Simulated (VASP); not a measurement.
# KTaO3 (Pm-3m) in VASP: single point with PBE

Aim: the single point of KTaO3 with PBE.

All numbers are computed with VASP 6.6.1; they aren't measurements. Logs are shortened: lines on timing, memory, paths and dates and some standing lists are left out, and cuts for length are marked.

## Step 1: The cell of the first run

The structure is cubic, space group Pm-3m (No. 221). Conventional cell: a = 3.990 Å, b = 3.990 Å, c = 3.990 Å, α = 90.00°, β = 90.00°, γ = 90.00°. Within 3.7 Å of K (site symmetry m-3m) lie 12 O at 2.82 Å and 8 Ta at 3.46 Å. Within 2.6 Å of Ta (site symmetry m-3m) lie 6 O at 2.00 Å. Within 2.6 Å of O (site symmetry 4/mmm) lie 2 Ta at 2.00 Å.

## Step 2: Single point, PBE

Contents of INCAR:

```
SYSTEM = KTaO3
ALGO = Normal
EDIFF = 1E-6
ENCUT = 600
GGA = PE
GGA_COMPAT = .False.
ISIF = 2
ISMEAR = 0
LASPH = .True.
LCHARG = .False.
LREAL = .False.
LWAVE = .False.
NBANDS = 27
NELM = 120
PREC = Accurate
SIGMA = 0.01
```

Contents of KPOINTS:

```
k-points
0
Gamma
  6 6 6
  0 0 0
```

Contents of POSCAR:

```
KTaO3
1.0
    3.9901309710      0.0000000000      0.0000000000
    0.0000000000      3.9901309710      0.0000000000
    0.0000000000      0.0000000000      3.9901309710
K Ta O
1 1 3
Direct
    0.5000000000      0.5000000000      0.5000000000
    0.0000000000      0.0000000000      0.0000000000
    0.5000000000      0.0000000000      0.0000000000
    0.0000000000      0.5000000000      0.0000000000
    0.0000000000      0.0000000000      0.5000000000
```

Potentials or basis: VASP PAW PBE potentials, release 64 (K_sv, Ta_pv, O).

On the command line:

```
cat potpaw_PBE.64/K_sv/POTCAR potpaw_PBE.64/Ta_pv/POTCAR potpaw_PBE.64/O/POTCAR > POTCAR
mpirun -np 1 vasp_std > vasp.out
```

OUTCAR:

```text
SYSTEM = KTaO3
   EDIFF = 1E-6
   ENCUT = 600
   GGA = PE
   ISIF = 2
   ISMEAR = 0
   LASPH = .True.
   LREAL = .False.
   NELM = 120
   PREC = Accurate

 ion  position               nearest neighbor table
   1  0.500  0.500  0.500-   3 2.82   4 2.82   5 2.82   3 2.82   4 2.82   3 2.82   5 2.82   3 2.82
                             4 2.82   5 2.82   4 2.82   5 2.82   2 3.46   2 3.46   2 3.46   2 3.46
   2  0.000  0.000  0.000-   3 2.00   4 2.00   5 2.00   5 2.00   4 2.00   3 2.00   1 3.46   1 3.46
                             1 3.46   1 3.46   1 3.46   1 3.46   1 3.46   1 3.46
   3  0.500  0.000  0.000-   2 2.00   2 2.00   1 2.82   1 2.82   1 2.82   1 2.82
   4  0.000  0.500  0.000-   2 2.00   2 2.00   1 2.82   1 2.82   1 2.82   1 2.82
   5  0.000  0.000  0.500-   2 2.00   2 2.00   1 2.82   1 2.82   1 2.82   1 2.82

  LATTYP: Found a simple cubic cell.
 ALAT       =     3.9901309710

  Lattice vectors:

 A1 = (   3.9901309710,   0.0000000000,   0.0000000000)
 A2 = (   0.0000000000,   3.9901309710,   0.0000000000)
 A3 = (   0.0000000000,   0.0000000000,   3.9901309710)

Analysis of symmetry for initial positions (statically):
=====================================================================
 Subroutine PRICEL returns:
 Original cell was already a primitive cell.

 Routine SETGRP: Setting up the symmetry group for a
 simple cubic supercell.

 Subroutine GETGRP returns: Found 48 space group operations
 (whereof 48 operations were pure point group operations)
 out of a pool of 48 trial point group operations.

The static configuration has the point symmetry O_h .

Analysis of symmetry for dynamics (positions and initial velocities):
=====================================================================
 Subroutine PRICEL returns:
 Original cell was already a primitive cell.

 Routine SETGRP: Setting up the symmetry group for a
 simple cubic supercell.

 Subroutine GETGRP returns: Found 48 space group operations
 (whereof 48 operations were pure point group operations)
 out of a pool of 48 trial point group operations.

The dynamic configuration has the point symmetry O_h .

 Subroutine INISYM returns: Found 48 space group operations
 (whereof 48 operations are pure point group operations),
 and found     1 'primitive' translations

----------------------------------------------------------------------------------------

                                     Primitive cell

  volume of cell :      63.5275

  direct lattice vectors                    reciprocal lattice vectors
     3.990130971  0.000000000  0.000000000     0.250618340  0.000000000  0.000000000
     0.000000000  3.990130971  0.000000000     0.000000000  0.250618340  0.000000000
     0.000000000  0.000000000  3.990130971     0.000000000  0.000000000  0.250618340

  length of vectors
     3.990130971  3.990130971  3.990130971     0.250618340  0.250618340  0.250618340

  position of ions in fractional coordinates (direct lattice)
     0.500000000  0.500000000  0.500000000
     0.000000000  0.000000000  0.000000000
     0.500000000  0.000000000  0.000000000
     0.000000000  0.500000000  0.000000000
     0.000000000  0.000000000  0.500000000

  ion indices of the primitive-cell ions
   primitive index   ion index
                 1           1
                 2           2
                 3           3
                 4           4
                 5           5

----------------------------------------------------------------------------------------

 KPOINTS: k-points

Automatic generation of k-mesh.
 Grid dimensions read from file:
 generate k-points for:    6    6    6

 Generating k-lattice:

  Cartesian coordinates                     Fractional coordinates (reciprocal lattice)
     0.041769723  0.000000000  0.000000000     0.166666667  0.000000000  0.000000000
     0.000000000  0.041769723  0.000000000     0.000000000  0.166666667  0.000000000
     0.000000000  0.000000000  0.041769723     0.000000000  0.000000000  0.166666667

  Length of vectors
     0.041769723  0.041769723  0.041769723

  Shift w.r.t. Gamma in fractional coordinates (k-lattice)
     0.000000000  0.000000000  0.000000000

 Subroutine IBZKPT returns following result:
 ===========================================

 Found     20 irreducible k-points:

 Following reciprocal coordinates:
            Coordinates               Weight
  0.000000  0.000000  0.000000      1.000000
  0.166667  0.000000  0.000000      6.000000
  0.333333  0.000000  0.000000      6.000000
  0.500000  0.000000  0.000000      3.000000
  0.166667  0.166667  0.000000     12.000000
  0.333333  0.166667  0.000000     24.000000
[... 12 lines left out ...]
  0.500000  0.500000  0.333333      6.000000
  0.500000  0.500000  0.500000      1.000000
   k-points           NKPTS =     20   k-points in BZ     NKDIM =     20   number of bands    NBANDS=     27
   number of dos      NEDOS =    301   number of ions     NIONS =      5
   total plane-waves  NPLWV =  32768
   dimension x,y,z NGX =    32 NGY =   32 NGZ =   32
   dimension x,y,z NGXF=    64 NGYF=   64 NGZF=   64
   ions per type =               1   1   3
   NGX,Y,Z   is equivalent  to a cutoff of  13.33, 13.33, 13.33 a.u.
   NGXF,Y,Z  is equivalent  to a cutoff of  26.67, 26.67, 26.67 a.u.
 SYSTEM =  KTaO3
   PREC   = accura    normal or accurate (medium, high low for compatibility)
   ISTART =      0    job   : 0-new  1-cont  2-samecut
   ICHARG =      2    charge: 1-file 2-atom 10-const
   ISPIN  =      1    spin polarized calculation?
   LNONCOLLINEAR =      F non collinear calculations
   LSORBIT =      F    spin-orbit coupling
   LASPH  =      T    aspherical Exc in radial PAW
   ENCUT  =  600.0 eV  44.10 Ry    6.64 a.u.   7.97  7.97  7.97*2*pi/ulx,y,z
   NELM   =    120;   NELMIN=  2; NELMDL= -5     # of ELM steps
   EDIFF  = 0.1E-05   stopping-criterion for ELM
   LREAL  =      F    real-space projection
   EDIFFG = 0.1E-04   stopping-criterion for IOM
   NSW    =      0    number of steps for IOM
   IBRION =     -1    ionic relax: 0-MD 1-quasi-New 2-CG
   NFREE  =      0    steps in history (QN), initial steepest desc. (CG)
   ISIF   =      2    stress and relaxation
   ISYM   =      2    0-nonsym 1-usesym 2-fastsym
   POTIM  = 0.5000    time-step for ionic-motion
   TEBEG  =    0.0;   TEEND  =   0.0 temperature during run
   PSTRESS=    0.0 pullay stress
   NELECT =      38.0000    total number of electrons
   NUPDOWN=      -1.0000    fix difference up-down
   EMIN   =  10.00;   EMAX   =-10.00  energy-range for DOS
   EFERMI =   0.00;   METHOD = LEGACY
   ISMEAR =     0;   SIGMA  =   0.01  broadening in eV -4-tet -1-fermi 0-gaus
   EFERMI_NEDOS =   21; number of points for ismear=-14 and -15
   IALGO  =     38    algorithm
   IMIX   =      4    mixing-type and parameters
     AMIX     =   0.40;   BMIX     =  1.00
     AMIX_MAG =   1.60;   BMIX_MAG =  1.00
  volume/ion in A,a.u.               =      12.71        85.74
  Fermi-wavevector in a.u.,A,eV,Ry     =   1.379375  2.606640 25.887454  1.902674
  Thomas-Fermi vector in A             =   2.504350
   LORBIT       =      0    0 simple, 1 ext, 2 COOP (PROOUT), +10 PAW based schemes
   GGA     = PE    functional components
   LHFCALC =     F    Hartree Fock is set to
   AEXX    =    0.0000 exact exchange contribution
   IVDW    =     0    specifies the selected vdW correction
   LEPSILON=     F    determine dielectric tensor
   LRPA    =     F    only Hartree local field effects (RPA)
 non-spin polarized calculation
 Gauss-broadening in eV      SIGMA  =   0.01
  energy-cutoff  :      600.00
  volume of cell :       63.53
 maximum number of plane-waves:      2176
 NGX is ok and might be reduce to    32

 number of electron      37.9999991 magnetization

 Free energy of the ion-electron system (eV)
  ---------------------------------------------------
  ext. energy  EPLUGINS =         0.00000000
  ---------------------------------------------------
  free energy    TOTEN  =       -41.04071001 eV

  energy without entropy =      -41.04071001  energy(sigma->0) =      -41.04071001

 E-fermi :   1.8758     XC(G=0): -10.8665

 val. band max:        1.7912485680   @ k =   0.5000   0.5000   0.5000
 cond. band min:       3.9643742874   @ k =   0.0000   0.0000   0.0000
 fundamental gap:      2.1731257194
 Fermi energy:         1.8758196700

 k-point     1 :       0.0000    0.0000    0.0000
  band No.  band energies     occupation
      1     -32.3394      2.00000
      2     -32.3394      2.00000
      3     -32.3394      2.00000
      4     -25.5314      2.00000
      5     -15.7555      2.00000
      6     -15.0491      2.00000
[... 19 lines left out ...]
     26       9.8563      0.00000
     27       9.8563      0.00000

 k-point     2 :       0.1667    0.0000    0.0000
  band No.  band energies     occupation
      1     -32.3621      2.00000
      2     -32.3385      2.00000
      3     -32.3385      2.00000
      4     -25.5244      2.00000
      5     -15.6864      2.00000
      6     -15.0434      2.00000
[... 19 lines left out ...]
     26      10.1954      0.00000
     27      10.2800      0.00000

 k-point     3 :       0.3333    0.0000    0.0000
  band No.  band energies     occupation
      1     -32.4071      2.00000
      2     -32.3368      2.00000
      3     -32.3368      2.00000
      4     -25.5106      2.00000
      5     -15.6457      2.00000
      6     -15.0320      2.00000
[... 19 lines left out ...]
     26      10.9159      0.00000
     27      11.8129      0.00000

 k-point     4 :       0.5000    0.0000    0.0000
  band No.  band energies     occupation
      1     -32.4293      2.00000
      2     -32.3359      2.00000
      3     -32.3359      2.00000
      4     -25.5037      2.00000
      5     -15.6503      2.00000
      6     -15.0263      2.00000
[... 19 lines left out ...]
     26      11.3038      0.00000
     27      12.2613      0.00000
[... 396 lines left out ...]
      4     -25.4819      2.00000
      5     -14.5628      2.00000
      6     -14.3734      2.00000
[... 19 lines left out ...]
     26      13.0576      0.00000
     27      13.1301      0.00000

 k-point    19 :       0.5000    0.5000    0.3333
  band No.  band energies     occupation
      1     -32.4219      2.00000
      2     -32.4219      2.00000
      3     -32.3991      2.00000
      4     -25.4781      2.00000
      5     -14.4490      2.00000
      6     -14.1443      2.00000
[... 19 lines left out ...]
     26      12.9359      0.00000
     27      13.4319      0.00000

 k-point    20 :       0.5000    0.5000    0.5000
  band No.  band energies     occupation
      1     -32.4209      2.00000
      2     -32.4209      2.00000
      3     -32.4209      2.00000
      4     -25.4742      2.00000
      5     -14.1223      2.00000
      6     -14.1223      2.00000
[... 19 lines left out ...]
     26      12.6457      0.00000
     27      13.9760      0.00000

------------------------ aborting loop because EDIFF is reached ----------------------------------------

  FORCE on cell =-STRESS in cart. coord.  units (eV):
  Direction    XX          YY          ZZ          XY          YZ          ZX
  --------------------------------------------------------------------------------------
  -------------------------------------------------------------------------------------
  Total        2.2225008      2.2225008      2.2225008      0.0000000      0.0000000     -0.0000000
  in kB       56.0519920     56.0519920     56.0519920      0.0000000      0.0000000     -0.0000000
  external PRESSURE =      56.0519920 kB  Pullay stress =       0.0000000 kB

 VOLUME and BASIS-vectors are now :
 -----------------------------------------------------------------------------
  energy-cutoff  :      600.00
  volume of cell :       63.53
      direct lattice vectors                 reciprocal lattice vectors
     3.990130971  0.000000000  0.000000000     0.250618340  0.000000000  0.000000000
     0.000000000  3.990130971  0.000000000     0.000000000  0.250618340  0.000000000
     0.000000000  0.000000000  3.990130971     0.000000000  0.000000000  0.250618340

 POSITION                                       TOTAL-FORCE (eV/Angst)
 -----------------------------------------------------------------------------------
      1.99507      1.99507      1.99507         0.000000      0.000000      0.000000
      0.00000      0.00000      0.00000         0.000000      0.000000      0.000000
      1.99507      0.00000      0.00000         0.000000      0.000000      0.000000
      0.00000      1.99507      0.00000         0.000000      0.000000      0.000000
      0.00000      0.00000      1.99507         0.000000      0.000000      0.000000
 -----------------------------------------------------------------------------------
    total drift:                                0.000000      0.000000     -0.000000

  FREE ENERGIE OF THE ION-ELECTRON SYSTEM (eV)
  ---------------------------------------------------
  free  energy   TOTEN  =       -41.0407100094 eV

  energy  without entropy=      -41.0407100094  energy(sigma->0) =      -41.04071001
```

It took 27 s on 1 thread of Intel Xeon 8481C, shared host; peak memory 0.2 GiB.

Results:

```yaml
Free_energy: -41.0407 eV
Pressure: 5.6 GPa
Band_gap_on_the_k_mesh: 2.17 eV (least direct gap 2.79 eV)
```

Levels at points of the mesh, in eV from the valence-band top:
| k point | band 17 | band 18 | band 19 | band 20 | band 21 | band 22 |
| --- | --- | --- | --- | --- | --- | --- |
| (0.00, 0.00, 0.00) | -0.62 | -0.62 | -0.62 | 2.17 | 2.17 | 2.17 |
| (0.50, 0.00, 0.00) | -1.51 | -0.85 | -0.85 | 2.33 | 5.01 | 5.01 |
| (0.50, 0.50, 0.00) | -1.43 | -1.43 | -0.04 | 5.05 | 5.05 | 6.33 |
| (0.50, 0.50, 0.50) | 0.00 | 0.00 | 0.00 | 6.46 | 6.46 | 6.46 |

Caveat: the cell stands under pressure; spin-orbit coupling is left out, which moves the levels of the heavy elements. A k mesh can miss the band edges.
